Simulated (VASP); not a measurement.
# NbGa (F-43m) in VASP: single point with r2SCAN

Aim: the single point of NbGa with r2SCAN.

Everything below comes from runs of VASP 6.6.1. Logs are shortened: lines on timing, memory, paths and dates and some standing lists are left out, and cuts for length are marked.

### Step 1. The cell of the first run

Symmetry: F-43m, No. 216, cubic system. Conventional cell: a = 5.488 Å, b = 5.488 Å, c = 5.488 Å, α = 90.00°, β = 90.00°, γ = 90.00°. Ga (site symmetry -43m) has 4 Nb at 2.38 Å within 3.1 Å. Nb (site symmetry -43m) has 4 Ga at 2.38 Å within 3.1 Å.

### Step 2. Single point, r2SCAN

Contents of POSCAR:

```
NbGa
1.0
    0.0000000000      2.7439260000      2.7439260000
    2.7439260000      0.0000000000      2.7439260000
    2.7439260000      2.7439260000      0.0000000000
Ga Nb
1 1
Direct
    0.0000000000      0.0000000000      0.0000000000
    0.2500000000      0.2500000000      0.2500000000
```

Contents of INCAR.step1:

```
SYSTEM = NbGa
PREC     = Accurate       ! precision mode
ENCUT    = 550            ! plane-wave cutoff, eV
ISMEAR   = 1              ! smearing method
SIGMA    = 0.1921         ! smearing width, eV
LREAL    = .FALSE.        ! projectors in reciprocal space
LASPH    = .TRUE.         ! aspherical terms in the spheres
NELM     = 120            ! most SCF steps
NBANDS   = 20             ! bands
GGA      = PE             ! functional
ALGO     = Normal         ! electronic algorithm
EDIFF    = 1E-5           ! SCF threshold, eV
LWAVE    = .TRUE.         ! write WAVECAR
LCHARG   = .FALSE.        ! write CHGCAR
GGA_COMPAT= .FALSE.
```

Contents of INCAR.step2:

```
SYSTEM = NbGa
PREC     = Accurate       ! precision mode
ENCUT    = 550            ! plane-wave cutoff, eV
EDIFF    = 1E-6           ! SCF threshold, eV
ISMEAR   = 1              ! smearing method
SIGMA    = 0.1921         ! smearing width, eV
LREAL    = .FALSE.        ! projectors in reciprocal space
LASPH    = .TRUE.         ! aspherical terms in the spheres
NELM     = 120            ! most SCF steps
ALGO     = Normal         ! electronic algorithm
ISIF     = 2              ! what is computed and relaxed
LWAVE    = .FALSE.        ! write WAVECAR
LCHARG   = .FALSE.        ! write CHGCAR
METAGGA  = R2SCAN         ! meta-GGA
LMIXTAU  = .TRUE.       
NBANDS   = 20             ! bands
ISTART   = 1            
GGA_COMPAT= .FALSE.
```

Contents of KPOINTS:

```
Automatic mesh
0
G
  8 8 8
  0 0 0
```

Potentials or basis: VASP PAW PBE potentials, release 64 (Ga_d, Nb_sv).

Started as:

```bash
> cat potpaw_PBE.64/Ga_d/POTCAR potpaw_PBE.64/Nb_sv/POTCAR > POTCAR
> cp INCAR.step1 INCAR
> mpirun -np 1 vasp_std > vasp.out
> cp INCAR.step2 INCAR
> mpirun -np 1 vasp_std > vasp.out
```

OUTCAR:

```text
SYSTEM = NbGa
   PREC = Accurate
   ENCUT = 550
   EDIFF = 1E-6
   ISMEAR = 1
   LREAL = .FALSE.
   LASPH = .TRUE.
   NELM = 120
   ISIF = 2
   METAGGA = R2SCAN
   ISTART = 1

 ion  position               nearest neighbor table
   1  0.000  0.000  0.000-   2 2.38   2 2.38   2 2.38   2 2.38
   2  0.250  0.250  0.250-   1 2.38   1 2.38   1 2.38   1 2.38

  LATTYP: Found a face centered cubic cell.
 ALAT       =     5.4878520000

  Lattice vectors:

 A1 = (   0.0000000000,   2.7439260000,   2.7439260000)
 A2 = (   2.7439260000,   0.0000000000,   2.7439260000)
 A3 = (   2.7439260000,   2.7439260000,   0.0000000000)

Analysis of symmetry for initial positions (statically):
=====================================================================
 Subroutine PRICEL returns:
 Original cell was already a primitive cell.

 Routine SETGRP: Setting up the symmetry group for a
 face centered cubic supercell.

 Subroutine GETGRP returns: Found 24 space group operations
 (whereof 24 operations were pure point group operations)
 out of a pool of 48 trial point group operations.

The static configuration has the point symmetry T_d .

Analysis of symmetry for dynamics (positions and initial velocities):
=====================================================================
 Subroutine PRICEL returns:
 Original cell was already a primitive cell.

 Routine SETGRP: Setting up the symmetry group for a
 face centered cubic supercell.

 Subroutine GETGRP returns: Found 24 space group operations
 (whereof 24 operations were pure point group operations)
 out of a pool of 48 trial point group operations.

The dynamic configuration has the point symmetry T_d .

 Subroutine INISYM returns: Found 24 space group operations
 (whereof 24 operations are pure point group operations),
 and found     1 'primitive' translations

----------------------------------------------------------------------------------------

                                     Primitive cell

  volume of cell :      41.3188

  direct lattice vectors                    reciprocal lattice vectors
     0.000000000  2.743926000  2.743926000    -0.182220658  0.182220658  0.182220658
     2.743926000  0.000000000  2.743926000     0.182220658 -0.182220658  0.182220658
     2.743926000  2.743926000  0.000000000     0.182220658  0.182220658 -0.182220658

  length of vectors
     3.880497363  3.880497363  3.880497363     0.315615437  0.315615437  0.315615437

  position of ions in fractional coordinates (direct lattice)
     0.000000000  0.000000000  0.000000000
     0.250000000  0.250000000  0.250000000

  ion indices of the primitive-cell ions
   primitive index   ion index
                 1           1
                 2           2

----------------------------------------------------------------------------------------

 KPOINTS: Automatic mesh

Automatic generation of k-mesh.
 Grid dimensions read from file:
 generate k-points for:    8    8    8

 Generating k-lattice:

  Cartesian coordinates                     Fractional coordinates (reciprocal lattice)
    -0.022777582  0.022777582  0.022777582     0.125000000  0.000000000  0.000000000
     0.022777582 -0.022777582  0.022777582     0.000000000  0.125000000  0.000000000
     0.022777582  0.022777582 -0.022777582     0.000000000  0.000000000  0.125000000

  Length of vectors
     0.039451930  0.039451930  0.039451930

  Shift w.r.t. Gamma in fractional coordinates (k-lattice)
     0.000000000  0.000000000  0.000000000

 Subroutine IBZKPT returns following result:
 ===========================================

 Found     29 irreducible k-points:

 Following reciprocal coordinates:
            Coordinates               Weight
  0.000000  0.000000  0.000000      1.000000
  0.125000  0.000000  0.000000      8.000000
  0.250000  0.000000  0.000000      8.000000
  0.375000  0.000000  0.000000      8.000000
  0.500000  0.000000  0.000000      4.000000
  0.125000  0.125000  0.000000      6.000000
[... 16 lines left out ...]
  0.500000  0.250000  0.125000     48.000000
 -0.375000  0.250000  0.125000     24.000000
 [... further k-points ...]
   k-points           NKPTS =     29   k-points in BZ     NKDIM =     29   number of bands    NBANDS=     20
   number of dos      NEDOS =    301   number of ions     NIONS =      2
   total plane-waves  NPLWV =  27000
   dimension x,y,z NGX =    30 NGY =   30 NGZ =   30
   dimension x,y,z NGXF=    60 NGYF=   60 NGZF=   60
   ions per type =               1   1
   NGX,Y,Z   is equivalent  to a cutoff of  12.85, 12.85, 12.85 a.u.
   NGXF,Y,Z  is equivalent  to a cutoff of  25.70, 25.70, 25.70 a.u.
 SYSTEM =  NbGa
   PREC   = accura    normal or accurate (medium, high low for compatibility)
   ISTART =      1    job   : 0-new  1-cont  2-samecut
   ICHARG =      0    charge: 1-file 2-atom 10-const
   ISPIN  =      1    spin polarized calculation?
   LNONCOLLINEAR =      F non collinear calculations
   LSORBIT =      F    spin-orbit coupling
   LASPH  =      T    aspherical Exc in radial PAW
   ENCUT  =  550.0 eV  40.42 Ry    6.36 a.u.   7.42  7.42  7.42*2*pi/ulx,y,z
   NELM   =    120;   NELMIN=  2; NELMDL=  0     # of ELM steps
   EDIFF  = 0.1E-05   stopping-criterion for ELM
   LREAL  =      F    real-space projection
   EDIFFG = 0.1E-04   stopping-criterion for IOM
   NSW    =      0    number of steps for IOM
   IBRION =     -1    ionic relax: 0-MD 1-quasi-New 2-CG
   NFREE  =      0    steps in history (QN), initial steepest desc. (CG)
   ISIF   =      2    stress and relaxation
   ISYM   =      2    0-nonsym 1-usesym 2-fastsym
   POTIM  = 0.5000    time-step for ionic-motion
   TEBEG  =    0.0;   TEEND  =   0.0 temperature during run
   PSTRESS=    0.0 pullay stress
   NELECT =      26.0000    total number of electrons
   NUPDOWN=      -1.0000    fix difference up-down
   EMIN   =  10.00;   EMAX   =-10.00  energy-range for DOS
   EFERMI =   0.00;   METHOD = LEGACY
   ISMEAR =     1;   SIGMA  =   0.19  broadening in eV -4-tet -1-fermi 0-gaus
   EFERMI_NEDOS =   21; number of points for ismear=-14 and -15
   IALGO  =     38    algorithm
   IMIX   =      4    mixing-type and parameters
     AMIX     =   0.40;   BMIX     =  1.00
     AMIX_MAG =   1.60;   BMIX_MAG =  1.00
  volume/ion in A,a.u.               =      20.66       139.42
  Fermi-wavevector in a.u.,A,eV,Ry     =   1.402868  2.651037 26.776801  1.968039
  Thomas-Fermi vector in A             =   2.525587
   LORBIT       =      0    0 simple, 1 ext, 2 COOP (PROOUT), +10 PAW based schemes
   METAGGA = R2SCAN    functional components
   LHFCALC =     F    Hartree Fock is set to
   AEXX    =    0.0000 exact exchange contribution
   IVDW    =     0    specifies the selected vdW correction
   LEPSILON=     F    determine dielectric tensor
   LRPA    =     F    only Hartree local field effects (RPA)
 non-spin polarized calculation
 Methfessel and Paxton  Order N= 1 SIGMA  =   0.19
  energy-cutoff  :      550.00
  volume of cell :       41.32
 maximum number of plane-waves:      1243
 NGX is ok and might be reduce to    30

 number of electron      25.9999999 magnetization

 Free energy of the ion-electron system (eV)
  ---------------------------------------------------
  ext. energy  EPLUGINS =         0.00000000
  ---------------------------------------------------
  free energy    TOTEN  =       -33.30321238 eV

  energy without entropy =      -33.31141148  energy(sigma->0) =      -33.30594542

 E-fermi :   6.6489     XC(G=0): -11.8009

 val. band max:        6.6207267295   @ k =   0.5000   0.3750   0.0000
 cond. band min:       6.7631120970   @ k =   0.3750   0.2500   0.0000
 fundamental gap:      0.1423853675
 Fermi energy:         6.6489277987

 k-point     1 :       0.0000    0.0000    0.0000
  band No.  band energies     occupation
      1     -50.1947      2.00000
      2     -25.6088      2.00000
      3     -25.6088      2.00000
      4     -25.6088      2.00000
      5      -8.3612      2.00000
      6      -8.3612      2.00000
[... 12 lines left out ...]
     19      16.0893      0.00000
     20      18.8451      0.00000

 k-point     2 :       0.1250    0.0000    0.0000
  band No.  band energies     occupation
      1     -50.1934      2.00000
      2     -25.6242      2.00000
      3     -25.6108      2.00000
      4     -25.6108      2.00000
      5      -8.3706      2.00000
      6      -8.3706      2.00000
[... 12 lines left out ...]
     19      16.1651      0.00000
     20      17.6807      0.00000

 k-point     3 :       0.2500    0.0000    0.0000
  band No.  band energies     occupation
      1     -50.1903      2.00000
      2     -25.6611      2.00000
      3     -25.6156      2.00000
      4     -25.6156      2.00000
      5      -8.3784      2.00000
      6      -8.3784      2.00000
[... 12 lines left out ...]
     19      15.4247      0.00000
     20      17.3489      0.00000

 k-point     4 :       0.3750    0.0000    0.0000
  band No.  band energies     occupation
      1     -50.1872      2.00000
      2     -25.6977      2.00000
      3     -25.6204      2.00000
      4     -25.6204      2.00000
      5      -8.4014      2.00000
      6      -8.3761      2.00000
[... 12 lines left out ...]
     19      14.4262      0.00000
     20      19.2076      0.00000

 k-point     5 :       0.5000    0.0000    0.0000
  band No.  band energies     occupation
      1     -50.1860      2.00000
      2     -25.7128      2.00000
      3     -25.6224      2.00000
      4     -25.6223      2.00000
      5      -8.4119      2.00000
      6      -8.3711      2.00000
[... 12 lines left out ...]
     19      14.1749      0.00000
     20      19.5867      0.00000

 k-point     6 :       0.1250    0.1250    0.0000
  band No.  band energies     occupation
      1     -50.1930      2.00000
      2     -25.6245      2.00000
      3     -25.6139      2.00000
      4     -25.6139      2.00000
      5      -8.3858      2.00000
      6      -8.3552      2.00000
[... 12 lines left out ...]
     19      15.9596      0.00000
     20      17.4579      0.00000

 k-point     7 :       0.2500    0.1250    0.0000
  band No.  band energies     occupation
      1     -50.1905      2.00000
      2     -25.6518      2.00000
      3     -25.6194      2.00000
      4     -25.6184      2.00000
      5      -8.3980      2.00000
      6      -8.3652      2.00000
[... 12 lines left out ...]
     19      15.7326      0.00000
     20      17.2474      0.00000
[... 277 lines left out ...]
 k-point    20 :      -0.3750    0.3750    0.0000
  band No.  band energies     occupation
      1     -50.1833      2.00000
      2     -25.6953      2.00000
      3     -25.6647      2.00000
      4     -25.6364      2.00000
      5      -8.4287      2.00000
      6      -8.3954      2.00000
[... 12 lines left out ...]
     19      16.4325      0.00000
     20      19.0425      0.00000

 k-point    21 :       0.5000    0.5000    0.0000
  band No.  band energies     occupation
      1     -50.1831      2.00000
      2     -25.7130      2.00000
      3     -25.6434      2.00000
      4     -25.6434      2.00000
      5      -8.4249      2.00000
      6      -8.3806      2.00000
[... 12 lines left out ...]
     19      16.7306      0.00000
     20      17.2858      0.00000

 k-point    22 :       0.3750    0.2500    0.1250
  band No.  band energies     occupation
      1     -50.1880      2.00000
      2     -25.6716      2.00000
      3     -25.6335      2.00000
      4     -25.6216      2.00000
      5      -8.4070      2.00000
      6      -8.3801      2.00000
[... 12 lines left out ...]
     19      16.4657      0.00000
     20      16.7990      0.00000

 k-point    23 :       0.5000    0.2500    0.1250
  band No.  band energies     occupation
      1     -50.1855      2.00000
      2     -25.6912      2.00000
      3     -25.6453      2.00000
      4     -25.6272      2.00000
      5      -8.4114      2.00000
      6      -8.3981      2.00000
[... 12 lines left out ...]
     19      15.9232      0.00000
     20      18.3417      0.00000

 k-point    24 :      -0.3750    0.2500    0.1250
  band No.  band energies     occupation
      1     -50.1845      2.00000
      2     -25.6994      2.00000
      3     -25.6494      2.00000
      4     -25.6301      2.00000
      5      -8.4206      2.00000
      6      -8.3924      2.00000
[... 12 lines left out ...]
     19      15.6506      0.00000
     20      19.0956      0.00000

 [... further k-points ...]

------------------------ aborting loop because EDIFF is reached ----------------------------------------

  FORCE on cell =-STRESS in cart. coord.  units (eV):
  Direction    XX          YY          ZZ          XY          YZ          ZX
  --------------------------------------------------------------------------------------
  -------------------------------------------------------------------------------------
  Total        4.7239837      4.7239837      4.7239837      0.0000000      0.0000000      0.0000000
  in kB      183.1773592    183.1773592    183.1773592      0.0000000      0.0000000      0.0000000
  external PRESSURE =     183.1773592 kB  Pullay stress =       0.0000000 kB

 VOLUME and BASIS-vectors are now :
 -----------------------------------------------------------------------------
  energy-cutoff  :      550.00
  volume of cell :       41.32
      direct lattice vectors                 reciprocal lattice vectors
     0.000000000  2.743926000  2.743926000    -0.182220658  0.182220658  0.182220658
     2.743926000  0.000000000  2.743926000     0.182220658 -0.182220658  0.182220658
     2.743926000  2.743926000  0.000000000     0.182220658  0.182220658 -0.182220658

 POSITION                                       TOTAL-FORCE (eV/Angst)
 -----------------------------------------------------------------------------------
      0.00000      0.00000      0.00000         0.000000      0.000000      0.000000
      1.37196      1.37196      1.37196        -0.000000     -0.000000     -0.000000
 -----------------------------------------------------------------------------------
    total drift:                               -0.000002     -0.000002     -0.000002

  FREE ENERGIE OF THE ION-ELECTRON SYSTEM (eV)
  ---------------------------------------------------
  free  energy   TOTEN  =       -33.3032123845 eV

  energy  without entropy=      -33.3114114839  energy(sigma->0) =      -33.30594542
```

Wall time 95 s (1 thread of AMD EPYC 7R43 (Zen 3), shared host); peak memory 0.15 GiB.

What came out:

| Item | Value |
| --- | --- |
| Free energy | -33.3032 eV |
| Pressure | 18.3 GPa |
| Band gap on the k mesh | zero (bands 13 and 14 overlap by 0.73 eV) |

Levels at points of the mesh, in eV from the Fermi level:
```csv
k point,band 11,band 12,band 13,band 14,band 15,band 16
"(0.00, 0.00, 0.00)",-2.02,-2.02,-2.02,0.92,0.92,6.99
"(0.50, 0.00, 0.00)",-2.72,-1.53,-1.53,1.36,1.36,2.19
"(0.50, 0.50, 0.00)",-3.64,-0.45,0.43,0.43,1.60,3.05
```

Caveat: the cell stands under pressure; the PAW data sets were made with another functional, which shifts forces and pressure a little.

The gap in the log of VASP goes by the Fermi energy; the results here count the filled bands.